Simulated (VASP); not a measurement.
ZnS:

```
CELL_PARAMETERS angstrom
3.81100 0.00000 0.00000
-1.90550 3.30042 0.00000
0.00000 0.00000 6.23400
ATOMIC_POSITIONS crystal
Zn 0.33333 0.66667 0.00000
Zn 0.66667 0.33333 0.50000
S 0.33333 0.66667 0.38500
S 0.66667 0.33333 0.88500
```

| Property | Result |
| --- | --- |
| Program | VASP 6.6.1 |
| Task | relaxation of cell and atoms |
| Functional | LDA |
| Potentials or basis | VASP PAW LDA potentials, release 64 (Zn, S) |
| Cutoff | 500 eV |
| k mesh | 4 × 4 × 2 |
| Occupations | gaussian, width 0.01 eV |
| Spin | no spin polarisation |

At the start: pressure -3.6 GPa; volume 19.60 Å³/atom.

**Question.** Where does the relaxation end?

**Answer.** Over 9 steps the energy falls by 16.7 meV/atom and the volume is 18.64 Å³/atom (-4.9 %); space group P6_3mc (No. 186, to 0.1 Å) before and after.

The path:
| step | energy change (eV) | largest force (eV/Å) | pressure (GPa) | volume (Å³) |
| --- | --- | --- | --- | --- |
| 1 | 0.0000 | 0.3134 | -3.56 | 78.41 |
| 2 | -0.0560 | 0.1403 | 1.38 | 73.57 |
| 3 | -0.0589 | 0.1842 | 0.42 | 74.39 |
| 4 | -0.0636 | 0.0513 | 0.11 | 74.62 |
| 5 | -0.0638 | 0.0192 | 0.08 | 74.67 |
| 6 | -0.0660 | 0.0144 | -0.16 | 74.86 |
| 7 | -0.0664 | 0.0094 | -0.35 | 75.01 |
| 8 | -0.0665 | 0.0103 | -0.34 | 74.99 |
| 9 | -0.0667 | 0.0061 | 0.18 | 74.56 |

Final structure:
```
Zn S
1.0
     3.74503    0.00000    0.00000
    -1.87252    3.24329    0.00000
     0.00000    0.00000    6.13813
Zn S
2 2
Direct
  0.33333 0.66667 0.00545
  0.66667 0.33333 0.50545
  0.33333 0.66667 0.37955
  0.66667 0.33333 0.87955
```

Caveat: the k points lie up to 0.51 Å⁻¹ apart in the final cell.

Run time: the LDA cell relaxation behind this (4 atoms in its input) took 66 s of wall time on one MPI rank of Intel Xeon 8481C. Launch command: `mpirun -np 1 vasp_std > vasp.out`. The host was shared with other jobs, which can slow a run.
